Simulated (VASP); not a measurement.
The system is YSbS5.

```
CELL_PARAMETERS angstrom
4.45567 0.00000 0.00000
0.00000 4.45567 0.00000
0.00000 0.00000 8.00288
ATOMIC_POSITIONS crystal
Y 0.00000 0.00000 0.50000
Sb 0.50000 0.50000 0.00000
S 0.00000 0.00000 0.00000
S 0.50000 0.00000 0.70299
S 0.00000 0.50000 0.70299
S 0.50000 0.00000 0.29701
S 0.00000 0.50000 0.29701
```

The cell was generated, and may not be a known phase.

| Item | Value |
| --- | --- |
| Program | VASP 6.6.1 |
| Task | relaxation of cell and atoms |
| Functional | PBE |
| Potentials or basis | VASP PAW PBE potentials, release 64 (Y_sv, Sb_d_GW, S) |
| Cutoff | 500 eV |
| k mesh | 4 × 4 × 2 |
| Occupations | gaussian, width 0.1 eV |
| Spin | no spin polarisation |

At the start: pressure -3.1 GPa; volume 22.70 Å³/atom.

Task: Where does the relaxation end?

Result: Over 24 steps the energy falls by 232.7 meV/atom and the volume is 23.53 Å³/atom (+3.7 %); space group P4/mmm (No. 123, to 0.1 Å) before and after.

The path:
```
step  energy change (eV)  largest force (eV/Å)  pressure (GPa)  volume (Å³)
   1              0.0000                0.5343           -3.10       158.88
   2             -0.1598                0.6318            0.51       148.98
   3             -0.1652                0.6477            1.45       146.90
   4             -0.3150                0.3920            1.40       145.49
   5             -0.4742                0.8265            1.56       140.97
   6             -0.5022                0.4131            1.37       142.51
   7             -0.6194                0.6837            0.25       143.36
   8             -0.6796                1.1848           -2.07       145.00
   9             -0.7057                1.0084           -1.33       144.43
  10             -0.8740                0.9531           -0.79       142.70
  11             -0.9650                0.9571            0.84       139.97
  12             -1.1190                0.7691            0.70       141.10
  13             -1.3788                0.1217            0.97       144.53
  14             -1.3936                0.0920            1.20       145.61
  15             -1.4635                0.0585           -0.68       151.50
  16             -1.4724                0.1712           -1.83       155.98
  17             -1.5146                0.1839           -0.91       155.96
  18             -1.5668                0.1996            0.91       155.64
  19             -1.5905                0.1887            0.84       158.60
  20             -1.5952                0.1836            0.85       160.14
  21             -1.6243                0.1268           -0.51       165.24
  22             -1.6244                0.1254           -0.54       165.39
  23             -1.6291                0.0099            0.06       164.62
  24             -1.6292                0.0080           -0.01       164.72
```

Final structure:
```
CELL_PARAMETERS angstrom
3.83677 0.00000 0.00000
0.00000 3.83677 0.00000
0.00000 0.00000 11.18938
ATOMIC_POSITIONS crystal
Y 0.00000 0.00000 0.50000
Sb 0.50000 0.50000 0.00000
S 0.00000 0.00000 0.00000
S 0.50000 0.00000 0.67841
S 0.00000 0.50000 0.67841
S 0.50000 0.00000 0.32159
S 0.00000 0.50000 0.32159
```

Caveat: the k points lie up to 0.41 Å⁻¹ apart in the final cell, too coarse for converged energies and pressures of a metal; a cell axis changed by over 15 % at a fixed basis, so the end point is rough; this functional lacks dispersion, which binds layers or chains, so the pressure and a relaxed spacing across them are unreliable.

The PBE cell relaxation behind this (7 atoms in its input) needed 12 min on one MPI rank of AMD EPYC 9R45 (Zen 5). The command was `mpirun -np 1 vasp_std > vasp.out`. The host was shared with other jobs.
